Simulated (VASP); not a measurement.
# Ni (Fm-3m) in VASP: single point with PBE

Aim: the single point of Ni with PBE.

Everything below comes from runs of VASP 6.6.1. Logs are shortened: lines on timing, memory, paths and dates and some standing lists are left out, and cuts for length are marked.

**1. The cell of the first run**

Symmetry: Fm-3m, No. 225, cubic system. The conventional cell has a = 3.200 Å, b = 3.200 Å, c = 3.200 Å, α = 90.00°, β = 90.00°, γ = 90.00°. Within 3.0 Å of Ni (site symmetry m-3m) lie 12 Ni at 2.26 Å.

**2. Single point, PBE, collinear spin, ferromagnetic start**

INCAR reads:

```
  ALGO = Normal
  EDIFF = 1E-6
  ENCUT = 600
  GGA = PE
  GGA_COMPAT = False
  ISIF = 2
  ISMEAR = -1
  ISPIN = 2
  LASPH = True
  LCHARG = False
  LMAXMIX = 4
  LORBIT = 11
  LREAL = False
  LWAVE = False
  MAGMOM = 0.3
  NBANDS = 15
  NELM = 200
  PREC = Accurate
  SIGMA = 0.1
```

KPOINTS reads:

```
k-points
0
Gamma
  14 14 14
```

POSCAR reads:

```
Ni
1.0
    0.0000000000      1.6000000000      1.6000000000
    1.6000000000      0.0000000000      1.6000000000
    1.6000000000      1.6000000000      0.0000000000
Ni
1
Direct
    0.0000000000      0.0000000000      0.0000000000
```

Potentials or basis: VASP PAW PBE potentials, release 64 (Ni).

Launch:

```console
$ cat potpaw_PBE.64/Ni/POTCAR > POTCAR
$ mpirun -np 1 vasp_std > vasp.out
```

OUTCAR:

```text
EDIFF = 1E-6
   ENCUT = 600
   GGA = PE
   ISIF = 2
   ISMEAR = -1
   ISPIN = 2
   LASPH = True
   LORBIT = 11
   LREAL = False
   NELM = 200
   PREC = Accurate

 ion  position               nearest neighbor table
   1  0.000  0.000  0.000-

  LATTYP: Found a face centered cubic cell.
 ALAT       =     3.2000000000

  Lattice vectors:

 A1 = (   0.0000000000,   1.6000000000,   1.6000000000)
 A2 = (   1.6000000000,   0.0000000000,   1.6000000000)
 A3 = (   1.6000000000,   1.6000000000,   0.0000000000)

Analysis of symmetry for initial positions (statically):
=====================================================================
 Subroutine PRICEL returns:
 Original cell was already a primitive cell.

 Routine SETGRP: Setting up the symmetry group for a
 face centered cubic supercell.

 Subroutine GETGRP returns: Found 48 space group operations
 (whereof 48 operations were pure point group operations)
 out of a pool of 48 trial point group operations.

The static configuration has the point symmetry O_h .

Analysis of symmetry for dynamics (positions and initial velocities):
=====================================================================
 Subroutine PRICEL returns:
 Original cell was already a primitive cell.

 Routine SETGRP: Setting up the symmetry group for a
 face centered cubic supercell.

 Subroutine GETGRP returns: Found 48 space group operations
 (whereof 48 operations were pure point group operations)
 out of a pool of 48 trial point group operations.

The dynamic configuration has the point symmetry O_h .

Analysis of structural, dynamic, and magnetic symmetry:
=====================================================================
 Subroutine PRICEL returns:
 Original cell was already a primitive cell.

 Routine SETGRP: Setting up the symmetry group for a
 face centered cubic supercell.

 Subroutine GETGRP returns: Found 48 space group operations
 (whereof 48 operations were pure point group operations)
 out of a pool of 48 trial point group operations.

The overall configuration has the point symmetry O_h .

 Subroutine INISYM returns: Found 48 space group operations
 (whereof 48 operations are pure point group operations),
 and found     1 'primitive' translations

----------------------------------------------------------------------------------------

                                     Primitive cell

  volume of cell :       8.1920

  direct lattice vectors                    reciprocal lattice vectors
     0.000000000  1.600000000  1.600000000    -0.312500000  0.312500000  0.312500000
     1.600000000  0.000000000  1.600000000     0.312500000 -0.312500000  0.312500000
     1.600000000  1.600000000  0.000000000     0.312500000  0.312500000 -0.312500000

  length of vectors
     2.262741700  2.262741700  2.262741700     0.541265877  0.541265877  0.541265877

  position of ions in fractional coordinates (direct lattice)
     0.000000000  0.000000000  0.000000000

  ion indices of the primitive-cell ions
   primitive index   ion index
                 1           1

----------------------------------------------------------------------------------------

 KPOINTS: k-points

Automatic generation of k-mesh.
 Grid dimensions read from file:
 generate k-points for:   14   14   14

 Generating k-lattice:

  Cartesian coordinates                     Fractional coordinates (reciprocal lattice)
    -0.022321429  0.022321429  0.022321429     0.071428571  0.000000000  0.000000000
     0.022321429 -0.022321429  0.022321429     0.000000000  0.071428571  0.000000000
     0.022321429  0.022321429 -0.022321429     0.000000000  0.000000000  0.071428571

  Length of vectors
     0.038661848  0.038661848  0.038661848

  Shift w.r.t. Gamma in fractional coordinates (k-lattice)
     0.000000000  0.000000000  0.000000000

 Subroutine IBZKPT returns following result:
 ===========================================

 Found    104 irreducible k-points:

 Following reciprocal coordinates:
            Coordinates               Weight
  0.000000  0.000000  0.000000      1.000000
  0.071429  0.000000  0.000000      8.000000
  0.142857  0.000000  0.000000      8.000000
  0.214286  0.000000  0.000000      8.000000
  0.285714  0.000000  0.000000      8.000000
  0.357143  0.000000  0.000000      8.000000
[... 16 lines left out ...]
  0.214286  0.142857  0.000000     24.000000
  0.285714  0.142857  0.000000     24.000000
 [... further k-points ...]
   k-points           NKPTS =    104   k-points in BZ     NKDIM =    104   number of bands    NBANDS=     15
   number of dos      NEDOS =    301   number of ions     NIONS =      1
   total plane-waves  NPLWV =   5832
   dimension x,y,z NGX =    18 NGY =   18 NGZ =   18
   dimension x,y,z NGXF=    36 NGYF=   36 NGZF=   36
   ions per type =               1
   NGX,Y,Z   is equivalent  to a cutoff of  13.22, 13.22, 13.22 a.u.
   NGXF,Y,Z  is equivalent  to a cutoff of  26.45, 26.45, 26.45 a.u.
 SYSTEM =  unknown system
   PREC   = accura    normal or accurate (medium, high low for compatibility)
   ISTART =      0    job   : 0-new  1-cont  2-samecut
   ICHARG =      2    charge: 1-file 2-atom 10-const
   ISPIN  =      2    spin polarized calculation?
   LNONCOLLINEAR =      F non collinear calculations
   LSORBIT =      F    spin-orbit coupling
   LASPH  =      T    aspherical Exc in radial PAW
   ENCUT  =  600.0 eV  44.10 Ry    6.64 a.u.   4.52  4.52  4.52*2*pi/ulx,y,z
   NELM   =    200;   NELMIN=  2; NELMDL= -5     # of ELM steps
   EDIFF  = 0.1E-05   stopping-criterion for ELM
   LREAL  =      F    real-space projection
   EDIFFG = 0.1E-04   stopping-criterion for IOM
   NSW    =      0    number of steps for IOM
   IBRION =     -1    ionic relax: 0-MD 1-quasi-New 2-CG
   NFREE  =      0    steps in history (QN), initial steepest desc. (CG)
   ISIF   =      2    stress and relaxation
   ISYM   =      2    0-nonsym 1-usesym 2-fastsym
   POTIM  = 0.5000    time-step for ionic-motion
   TEBEG  =    0.0;   TEEND  =   0.0 temperature during run
   PSTRESS=    0.0 pullay stress
   NELECT =      10.0000    total number of electrons
   NUPDOWN=      -1.0000    fix difference up-down
   EMIN   =  10.00;   EMAX   =-10.00  energy-range for DOS
   EFERMI =   0.00;   METHOD = LEGACY
   ISMEAR =    -1;   SIGMA  =   0.10  broadening in eV -4-tet -1-fermi 0-gaus
   EFERMI_NEDOS =   21; number of points for ismear=-14 and -15
   IALGO  =     38    algorithm
   IMIX   =      4    mixing-type and parameters
     AMIX     =   0.40;   BMIX     =  1.00
     AMIX_MAG =   1.60;   BMIX_MAG =  1.00
  volume/ion in A,a.u.               =       8.19        55.28
  Fermi-wavevector in a.u.,A,eV,Ry     =   1.749624  3.306311 41.649962  3.061186
  Thomas-Fermi vector in A             =   2.820501
   LORBIT       =     11    0 simple, 1 ext, 2 COOP (PROOUT), +10 PAW based schemes
   GGA     = PE    functional components
   LHFCALC =     F    Hartree Fock is set to
   AEXX    =    0.0000 exact exchange contribution
   IVDW    =     0    specifies the selected vdW correction
   LEPSILON=     F    determine dielectric tensor
   LRPA    =     F    only Hartree local field effects (RPA)
 spin polarized calculation
  energy-cutoff  :      600.00
  volume of cell :        8.19
 maximum number of plane-waves:       290
   NGX =  9   NGY =  9   NGZ =  9

 number of electron      10.0000006 magnetization       0.5034438

 Free energy of the ion-electron system (eV)
  ---------------------------------------------------
  ext. energy  EPLUGINS =         0.00000000
  ---------------------------------------------------
  free energy    TOTEN  =        -4.78429540 eV

  energy without entropy =       -4.74100530  energy(sigma->0) =       -4.76265035

 E-fermi :  14.0444     XC(G=0): -15.0189

 val. band max:       14.0299198551   @ k =  -0.3571   0.3571   0.0000
 cond. band min:      14.0567798131   @ k =   0.5000   0.1429   0.0714
 fundamental gap:      0.0268599579
 Fermi energy:        14.0444048862

 spin component 1

 k-point     1 :       0.0000    0.0000    0.0000
  band No.  band energies     occupation
      1       2.9079      1.00000
      2      10.8124      1.00000
      3      10.8124      1.00000
      4      10.8124      1.00000
      5      12.5477      1.00000
      6      12.5477      1.00000
      7      40.1089      0.00000
      8      46.2968      0.00000
      9      46.2968      0.00000
     10      46.2968      0.00000
     11      50.8545      0.00000
     12      50.8545      0.00000
     13      50.8545      0.00000
     14      52.5329      0.00000
     15      58.7363      0.00000
[... 397 lines left out ...]
 k-point    24 :       0.2857    0.1429    0.0000
  band No.  band energies     occupation
      1       6.0730      1.00000
      2       9.7733      1.00000
      3      11.1173      1.00000
      4      11.5564      1.00000
      5      12.5082      1.00000
      6      13.0682      0.99994
      7      32.9371      0.00000
      8      38.9030      0.00000
      9      39.5959      0.00000
     10      43.2945      0.00000
     11      50.6624      0.00000
     12      53.1405      0.00000
     13      55.3182      0.00000
     14      57.8649      0.00000
     15      59.5317      0.00000

 [... further k-points ...]

 spin component 2

 k-point     1 :       0.0000    0.0000    0.0000
  band No.  band energies     occupation
      1       2.8964      1.00000
      2      11.4128      1.00000
      3      11.4128      1.00000
      4      11.4128      1.00000
      5      13.0332      0.99996
      6      13.0332      0.99996
      7      40.0130      0.00000
      8      46.2716      0.00000
      9      46.2716      0.00000
     10      46.2716      0.00000
     11      50.9640      0.00000
     12      50.9640      0.00000
     13      50.9640      0.00000
     14      52.4707      0.00000
     15      59.9699      0.00000
[... 397 lines left out ...]
 k-point    24 :       0.2857    0.1429    0.0000
  band No.  band energies     occupation
      1       6.0950      1.00000
      2      10.2955      1.00000
      3      11.6170      1.00000
      4      12.1352      1.00000
      5      13.0515      0.99995
      6      13.6056      0.98772
      7      33.0665      0.00000
      8      38.9023      0.00000
      9      39.6855      0.00000
     10      43.3467      0.00000
     11      50.8263      0.00000
     12      53.1504      0.00000
     13      55.3151      0.00000
     14      58.2034      0.00000
     15      60.4301      0.00000

 [... further k-points ...]
[... 5 lines left out ...]
  --------------------------------------------------------------------------------------
  -------------------------------------------------------------------------------------
  Total        5.6953044      5.6953044      5.6953044      0.0000000      0.0000000      0.0000000
  in kB     1113.8778799   1113.8778799   1113.8778799      0.0000000      0.0000000      0.0000000
  external PRESSURE =    1113.8778799 kB  Pullay stress =       0.0000000 kB

 VOLUME and BASIS-vectors are now :
 -----------------------------------------------------------------------------
  energy-cutoff  :      600.00
  volume of cell :        8.19
      direct lattice vectors                 reciprocal lattice vectors
     0.000000000  1.600000000  1.600000000    -0.312500000  0.312500000  0.312500000
     1.600000000  0.000000000  1.600000000     0.312500000 -0.312500000  0.312500000
     1.600000000  1.600000000  0.000000000     0.312500000  0.312500000 -0.312500000

 POSITION                                       TOTAL-FORCE (eV/Angst)
 -----------------------------------------------------------------------------------
      0.00000      0.00000      0.00000         0.000000      0.000000      0.000000
 -----------------------------------------------------------------------------------
    total drift:                               -0.000000     -0.000000     -0.000000

  FREE ENERGIE OF THE ION-ELECTRON SYSTEM (eV)
  ---------------------------------------------------
  free  energy   TOTEN  =        -4.7842954002 eV

  energy  without entropy=       -4.7410052993  energy(sigma->0) =       -4.76265035

 total charge

# of ion       s       p       d       tot
------------------------------------------
    1        0.645   0.814   8.529   9.988

 magnetization (x)

# of ion       s       p       d       tot
------------------------------------------
    1       -0.007  -0.026   0.524   0.491
```

Wall time 38 s (1 thread of Intel Xeon (Emerald Rapids), shared host); peak memory 0.14 GiB.

Results:

| Property | Result |
| --- | --- |
| Free energy | -4.7843 eV |
| Pressure | 111.4 GPa |
| Net moment | 0.50 μB per cell |
| Site moments | Ni +0.49 μB |
| Valence electrons inside the program's atomic spheres | Ni 9.99 |

Caveat: the cell stands under pressure.
